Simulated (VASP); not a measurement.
A run of VASP 6.6.1:

INCAR

```
SYSTEM = Cu
PREC = Accurate
ENCUT = 600
EDIFF = 1E-6
ISMEAR = -1
SIGMA = 0.05
LREAL = .FALSE.
LASPH = .TRUE.
NELM = 120
ALGO = Normal
ISIF = 2
LWAVE = .FALSE.
LCHARG = .FALSE.
NBANDS = 12
GGA_COMPAT = .FALSE.
```

Contents of KPOINTS:

```
Automatic mesh
0
G
  11 11 11
  0 0 0
```

File POSCAR:

```
Cu
1.0
    0.0000000000      1.7582646139      1.7582646139
    1.7582646139      0.0000000000      1.7582646139
    1.7582646139      1.7582646139      0.0000000000
Cu
1
Direct
    0.0000000000      0.0000000000      0.0000000000
```

Potentials or basis: VASP PAW LDA potentials, release 64 (Cu).

Launch:

```bash
$ cat potpaw_LDA.64/Cu/POTCAR > POTCAR
$ mpirun -np 1 vasp_std > vasp.out
```

Hardware: 1 thread of Intel Xeon 8481C (shared host).

Q: Estimate the wall time of this run.

A: Wall time 6.1 s on 1 thread of Intel Xeon 8481C, on a shared host, peak memory 0.12 GiB. Counts: scf iterations 12, k points 56.
